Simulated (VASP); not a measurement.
# CoO (R3m) in VASP: single point with PBEsol

Aim: the single point of CoO with PBEsol.

All numbers are computed with VASP 6.6.1; they aren't measurements. Logs are shortened: lines on timing, memory, paths and dates and some standing lists are left out, and cuts for length are marked.

## (1) The cell of the first run

It takes space group R3m (No. 160, trigonal). The conventional cell has a = 3.204 Å, b = 3.204 Å, c = 7.699 Å, α = 90.00°, β = 90.00°, γ = 120.00°. Within 2.5 Å of Co (site symmetry 3m) lie 4 O at 1.91 to 1.96 Å. Within 2.5 Å of O (site symmetry 3m) lie 4 Co at 1.91 to 1.96 Å.

## (2) Single point, PBEsol

Input file INCAR:

```
SYSTEM = CoO
PREC     = Accurate       ! precision mode
ENCUT    = 520            ! plane-wave cutoff, eV
EDIFF    = 1E-6           ! SCF threshold, eV
ISMEAR   = 0              ! smearing method
SIGMA    = 0.1            ! smearing width, eV
LREAL    = .FALSE.        ! projectors in reciprocal space
LASPH    = .TRUE.         ! aspherical terms in the spheres
NELM     = 80             ! most SCF steps
ALGO     = Normal         ! electronic algorithm
ISIF     = 2              ! what is computed and relaxed
LWAVE    = .FALSE.        ! write WAVECAR
LCHARG   = .FALSE.        ! write CHGCAR
GGA      = PS             ! functional
NBANDS   = 23             ! bands
```

Input file KPOINTS:

```
Automatic mesh
0
G
  18 18 18
  0 0 0
```

Input file POSCAR:

```
CoO
1.0
    1.6022198417      0.9250420569      5.1329417806
   -1.6022198417      0.9250420569      5.1329417806
    0.0000000000     -1.8500841138      5.1329417806
Co O
2 2
Direct
    0.9994877300      0.9994877300      0.9994877300
    0.4994905900      0.4994905900      0.4994905900
    0.3754955300      0.3754955300      0.3754955300
    0.8755255000      0.8755255000      0.8755255000
```

Potentials or basis: VASP PAW PBE potentials, release 64 (Co, O).

The run is started by

```sh
$ cat potpaw_PBE.64/Co/POTCAR potpaw_PBE.64/O/POTCAR > POTCAR
$ mpirun -np 1 vasp_std > vasp.out
```

OUTCAR:

```text
SYSTEM = CoO
   PREC = Accurate
   ENCUT = 520
   EDIFF = 1E-6
   ISMEAR = 0
   LREAL = .FALSE.
   LASPH = .TRUE.
   NELM = 80
   ISIF = 2
   GGA = PS

 ion  position               nearest neighbor table
   1  0.999  0.999  0.999-   4 1.91   3 1.96   3 1.96   3 1.96
   2  0.499  0.499  0.499-   3 1.91   4 1.96   4 1.96   4 1.96
   3  0.375  0.375  0.375-   2 1.91   1 1.96   1 1.96   1 1.96
   4  0.876  0.876  0.876-   1 1.91   2 1.96   2 1.96   2 1.96

  LATTYP: Found a trigonal (rhomboedric) cell.
 ALAT       =     5.4561802162
 COS(alpha) =     0.8275366594

  Lattice vectors:

 A1 = (   1.6022198417,   0.9250420569,   5.1329417806)
 A2 = (  -1.6022198417,   0.9250420569,   5.1329417806)
 A3 = (   0.0000000000,  -1.8500841138,   5.1329417806)

Analysis of symmetry for initial positions (statically):
=====================================================================
 Subroutine PRICEL returns:
 Original cell was already a primitive cell.

 Routine SETGRP: Setting up the symmetry group for a
 trigonal (rhombohedral) supercell.

 Subroutine GETGRP returns: Found  6 space group operations
 (whereof  6 operations were pure point group operations)
 out of a pool of 12 trial point group operations.

The static configuration has the point symmetry C_3v.

Analysis of symmetry for dynamics (positions and initial velocities):
=====================================================================
 Subroutine PRICEL returns:
 Original cell was already a primitive cell.

 Routine SETGRP: Setting up the symmetry group for a
 trigonal (rhombohedral) supercell.

 Subroutine GETGRP returns: Found  6 space group operations
 (whereof  6 operations were pure point group operations)
 out of a pool of 12 trial point group operations.

The dynamic configuration has the point symmetry C_3v.

 Subroutine INISYM returns: Found  6 space group operations
 (whereof  6 operations are pure point group operations),
 and found     1 'primitive' translations

----------------------------------------------------------------------------------------

                                     Primitive cell

  volume of cell :      45.6458

  direct lattice vectors                    reciprocal lattice vectors
     1.602219842  0.925042057  5.132941781     0.312067038  0.180171988  0.064940018
    -1.602219842  0.925042057  5.132941781    -0.312067038  0.180171988  0.064940018
     0.000000000 -1.850084114  5.132941781     0.000000000 -0.360343977  0.064940018

  length of vectors
     5.456180216  5.456180216  5.456180216     0.366148860  0.366148860  0.366148860

  position of ions in fractional coordinates (direct lattice)
     0.999487730  0.999487730  0.999487730
     0.499490590  0.499490590  0.499490590
     0.375495530  0.375495530  0.375495530
     0.875525500  0.875525500  0.875525500

  ion indices of the primitive-cell ions
   primitive index   ion index
                 1           1
                 2           2
                 3           3
                 4           4

----------------------------------------------------------------------------------------

 KPOINTS: Automatic mesh

Automatic generation of k-mesh.
 Grid dimensions read from file:
 generate k-points for:   18   18   18

 Generating k-lattice:

  Cartesian coordinates                     Fractional coordinates (reciprocal lattice)
     0.017337058  0.010009555  0.003607779     0.055555556  0.000000000  0.000000000
    -0.017337058  0.010009555  0.003607779     0.000000000  0.055555556  0.000000000
     0.000000000 -0.020019110  0.003607779     0.000000000  0.000000000  0.055555556

  Length of vectors
     0.020341603  0.020341603  0.020341603

  Shift w.r.t. Gamma in fractional coordinates (k-lattice)
     0.000000000  0.000000000  0.000000000

 Subroutine IBZKPT returns following result:
 ===========================================

 Found    580 irreducible k-points:

 Following reciprocal coordinates:
            Coordinates               Weight
  0.000000  0.000000  0.000000      1.000000
  0.055556  0.000000 -0.000000      6.000000
  0.111111  0.000000 -0.000000      6.000000
  0.166667  0.000000  0.000000      6.000000
  0.222222 -0.000000 -0.000000      6.000000
  0.277778 -0.000000 -0.000000      6.000000
[... 16 lines left out ...]
 -0.277778  0.055556  0.000000     12.000000
 -0.222222  0.055556  0.000000     12.000000
 [... further k-points ...]
   k-points           NKPTS =    580   k-points in BZ     NKDIM =    580   number of bands    NBANDS=     23
   number of dos      NEDOS =    301   number of ions     NIONS =      4
   total plane-waves  NPLWV =  74088
   dimension x,y,z NGX =    42 NGY =   42 NGZ =   42
   dimension x,y,z NGXF=    84 NGYF=   84 NGZF=   84
   ions per type =               2   2
   NGX,Y,Z   is equivalent  to a cutoff of  12.80, 12.80, 12.80 a.u.
   NGXF,Y,Z  is equivalent  to a cutoff of  25.59, 25.59, 25.59 a.u.
 SYSTEM =  CoO
   PREC   = accura    normal or accurate (medium, high low for compatibility)
   ISTART =      0    job   : 0-new  1-cont  2-samecut
   ICHARG =      2    charge: 1-file 2-atom 10-const
   ISPIN  =      1    spin polarized calculation?
   LNONCOLLINEAR =      F non collinear calculations
   LSORBIT =      F    spin-orbit coupling
   LASPH  =      T    aspherical Exc in radial PAW
   ENCUT  =  520.0 eV  38.22 Ry    6.18 a.u.  10.14 10.14 10.14*2*pi/ulx,y,z
   NELM   =     80;   NELMIN=  2; NELMDL= -5     # of ELM steps
   EDIFF  = 0.1E-05   stopping-criterion for ELM
   LREAL  =      F    real-space projection
[... 7 lines left out ...]
   TEBEG  =    0.0;   TEEND  =   0.0 temperature during run
   PSTRESS=    0.0 pullay stress
   NELECT =      30.0000    total number of electrons
   NUPDOWN=      -1.0000    fix difference up-down
   EMIN   =  10.00;   EMAX   =-10.00  energy-range for DOS
   EFERMI =   0.00;   METHOD = LEGACY
   ISMEAR =     0;   SIGMA  =   0.10  broadening in eV -4-tet -1-fermi 0-gaus
   EFERMI_NEDOS =   21; number of points for ismear=-14 and -15
   IALGO  =     38    algorithm
   IMIX   =      4    mixing-type and parameters
     AMIX     =   0.40;   BMIX     =  1.00
     AMIX_MAG =   1.60;   BMIX_MAG =  1.00
  volume/ion in A,a.u.               =      11.41        77.01
  Fermi-wavevector in a.u.,A,eV,Ry     =   1.423360  2.689761 27.564786  2.025955
  Thomas-Fermi vector in A             =   2.543966
   LORBIT       =      0    0 simple, 1 ext, 2 COOP (PROOUT), +10 PAW based schemes
   GGA     = PS    functional components
   LHFCALC =     F    Hartree Fock is set to
   AEXX    =    0.0000 exact exchange contribution
   IVDW    =     0    specifies the selected vdW correction
   LEPSILON=     F    determine dielectric tensor
   LRPA    =     F    only Hartree local field effects (RPA)
 non-spin polarized calculation
 Gauss-broadening in eV      SIGMA  =   0.10
  energy-cutoff  :      520.00
  volume of cell :       45.65
 maximum number of plane-waves:      1247
 NGX is ok and might be reduce to    42

 number of electron      30.0000005 magnetization

 Free energy of the ion-electron system (eV)
  ---------------------------------------------------
  ext. energy  EPLUGINS =         0.00000000
  ---------------------------------------------------
  free energy    TOTEN  =       -27.83104536 eV

  energy without entropy =      -27.79967985  energy(sigma->0) =      -27.81536261

 E-fermi :   5.9825     XC(G=0): -11.5268

 val. band max:        5.9819030946   @ k =  -0.2778   0.5000   0.2222
 cond. band min:       5.9833706911   @ k =  -0.3333   0.3333   0.2778
 fundamental gap:      0.0014675965
 Fermi energy:         5.9824708374

 k-point     1 :       0.0000    0.0000    0.0000
  band No.  band energies     occupation
      1     -14.2893      2.00000
      2     -13.6330      2.00000
      3      -1.1799      2.00000
      4       0.0041      2.00000
      5       0.0793      2.00000
      6       0.0793      2.00000
[... 15 lines left out ...]
     22      19.5277      0.00000
     23      19.5277      0.00000

 k-point     2 :       0.0556    0.0000   -0.0000
  band No.  band energies     occupation
      1     -14.2730      2.00000
      2     -13.6269      2.00000
      3      -1.1511      2.00000
      4       0.0023      2.00000
      5       0.0312      2.00000
      6       0.0870      2.00000
[... 15 lines left out ...]
     22      19.1825      0.00000
     23      19.5529      0.00000

 k-point     3 :       0.1111    0.0000   -0.0000
  band No.  band energies     occupation
      1     -14.2254      2.00000
      2     -13.6097      2.00000
      3      -1.0673      2.00000
      4      -0.1374      2.00000
      5       0.0384      2.00000
      6       0.1094      2.00000
[... 15 lines left out ...]
     22      18.4376      0.00000
     23      19.1313      0.00000

 k-point     4 :       0.1667    0.0000    0.0000
  band No.  band energies     occupation
      1     -14.1504      2.00000
      2     -13.5844      2.00000
      3      -0.9371      2.00000
      4      -0.3454      2.00000
      5       0.0708      2.00000
      6       0.1300      2.00000
[... 15 lines left out ...]
     22      17.6174      0.00000
     23      18.3746      0.00000

 k-point     5 :       0.2222   -0.0000   -0.0000
  band No.  band energies     occupation
      1     -14.0550      2.00000
      2     -13.5558      2.00000
      3      -0.7775      2.00000
      4      -0.5624      2.00000
      5      -0.0257      2.00000
      6       0.1084      2.00000
[... 434 lines left out ...]
 k-point    22 :      -0.3333    0.0556   -0.0000
  band No.  band energies     occupation
      1     -13.7850      2.00000
      2     -13.5007      2.00000
      3      -0.9165      2.00000
      4      -0.6447      2.00000
      5      -0.1279      2.00000
      6       0.1421      2.00000
[... 15 lines left out ...]
     22      15.8639      0.00000
     23      16.0015      0.00000

 k-point    23 :      -0.2778    0.0556    0.0000
  band No.  band energies     occupation
      1     -13.8911      2.00000
      2     -13.5107      2.00000
      3      -0.8162      2.00000
      4      -0.6084      2.00000
      5      -0.1686      2.00000
      6       0.1374      2.00000
[... 15 lines left out ...]
     22      16.1116      0.00000
     23      16.4637      0.00000

 k-point    24 :      -0.2222    0.0556    0.0000
  band No.  band energies     occupation
      1     -13.9991      2.00000
      2     -13.5333      2.00000
      3      -0.7043      2.00000
      4      -0.6589      2.00000
      5      -0.0857      2.00000
      6       0.1168      2.00000
[... 15 lines left out ...]
     22      16.5943      0.00000
     23      17.1348      0.00000

 [... further k-points ...]

------------------------ aborting loop because EDIFF is reached ----------------------------------------

  FORCE on cell =-STRESS in cart. coord.  units (eV):
  Direction    XX          YY          ZZ          XY          YZ          ZX
  --------------------------------------------------------------------------------------
  -------------------------------------------------------------------------------------
  Total       -6.3929926     -6.3929926     -5.7178048      0.0000000      0.0000000      0.0000000
  in kB     -224.3952237   -224.3952237   -200.6960067      0.0000000      0.0000000      0.0000000
  external PRESSURE =    -216.4954847 kB  Pullay stress =       0.0000000 kB

 VOLUME and BASIS-vectors are now :
 -----------------------------------------------------------------------------
  energy-cutoff  :      520.00
  volume of cell :       45.65
      direct lattice vectors                 reciprocal lattice vectors
     1.602219842  0.925042057  5.132941781     0.312067038  0.180171988  0.064940018
    -1.602219842  0.925042057  5.132941781    -0.312067038  0.180171988  0.064940018
     0.000000000 -1.850084114  5.132941781     0.000000000 -0.360343977  0.064940018

 POSITION                                       TOTAL-FORCE (eV/Angst)
 -----------------------------------------------------------------------------------
      0.00000      0.00000     15.39094         0.000000      0.000000      0.176323
      0.00000      0.00000      7.69157         0.000000     -0.000000      0.173598
      0.00000      0.00000      5.78219         0.000000     -0.000000     -0.173369
      0.00000      0.00000     13.48206         0.000000      0.000000     -0.176552
 -----------------------------------------------------------------------------------
    total drift:                                0.000000     -0.000000     -0.000247

  FREE ENERGIE OF THE ION-ELECTRON SYSTEM (eV)
  ---------------------------------------------------
  free  energy   TOTEN  =       -27.8310453637 eV

  energy  without entropy=      -27.7996798532  energy(sigma->0) =      -27.81536261
```

Run time: 22 min. Hardware: 1 thread of Intel Xeon Platinum 8488C (Sapphire Rapids), shared host; peak memory 0.65 GiB.

What came out:

```
Free energy            : -27.8310 eV
Pressure               : -21.6 GPa
Largest force          : 0.177 eV/Å
Band gap on the k mesh : zero (bands 15 and 16 overlap by 1.31 eV)
```

Forces in eV/Å, atoms in the order of the input:
```
Co   0.000  0.000  0.176
Co   0.000  0.000  0.174
O    0.000  0.000 -0.173
O    0.000  0.000 -0.177
```

Stress tensor (GPa, compression positive):
```
-22.44   0.00   0.00
  0.00 -22.44   0.00
  0.00   0.00 -20.07
```

Caveat: the cell stands under tension; the PAW data sets were made with another functional, which shifts forces and pressure a little; the run has no spin polarisation; semilocal functionals often make such compounds metallic where correlation or magnetic order opens a gap, which also shifts bond lengths.
